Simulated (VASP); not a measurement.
Set up this calculation in VASP 6.6.1, as the native input.

```
Task                   : relaxation of cell and atoms
Functional             : PBE
Potentials or basis    : VASP PAW PBE potentials, release 64 (Ti_sv, C)
Cutoff                 : 600 eV
k mesh                 : 16 × 16 × 12
Occupations            : gaussian, width 0.1 eV
Spin                   : no spin polarisation
Dipole correction      : no
Further INCAR settings : ALGO = Normal; EDIFF = 1e-06; IBRION = 2; EDIFFG = -0.01; NSW = 100; ISIF = 3
```

The structure of Ti2C lies in POSCAR:

```
Ti2C
1.0
    3.0605341952      0.0000000000      0.0000000000
    0.0000000000      3.0605341952      0.0000000000
    0.0000000000      0.0000000000      4.1896459359
Ti C
2 1
Direct
    0.0000000000      0.0000000000      0.0000000000
    0.5000000000      0.5000000000      0.5000000000
    0.0000000000      0.0000000000      0.5000000000
```

One way to write it, as run:

INCAR

```
SYSTEM = Ti2C
PREC = Accurate ; ENCUT = 600
EDIFF = 1E-6 ; ISMEAR = 0
SIGMA = 0.1 ; LREAL = .False.
LASPH = .True. ; NELM = 100
ALGO = Normal ; ISIF = 3
LWAVE = .False. ; LCHARG = .False.
GGA = PE ; IBRION = 2
NSW = 100 ; EDIFFG = -0.01
```

KPOINTS

```
Automatic mesh
0
Gamma
  16 16 12
  0 0 0
```

Potentials or basis: VASP PAW PBE potentials, release 64 (Ti_sv, C).

The run is started by

```sh
$ cat potpaw_PBE.64/Ti_sv/POTCAR potpaw_PBE.64/C/POTCAR > POTCAR
$ mpirun -np 1 vasp_std > vasp.out
```

It gave:

```
Relaxed volume                         : 13.08 Å³/atom
Relaxed cell                           : a = 3.058 Å, b = 3.058 Å, c = 4.198 Å, α = 90.00°, β = 90.00°, γ = 90.00°
Space group after relaxing (to 0.05 Å) : P4/mmm (No. 123)
Energy gained by relaxing              : 0.1 meV/atom
Ionic steps                            : 3
Pressure after relaxing                : -0.1 GPa
Band gap on the k mesh                 : zero (band 14 reaches 8.92 eV, above the bottom of band 15 at 7.38 eV)
```

Wall time 5.5 min on 1 thread of Intel(R) Xeon(R) Platinum 8259CL CPU @ 2.50GHz (Skylake/Cascade Lake), with other jobs on the host, peak memory 0.37 GiB.
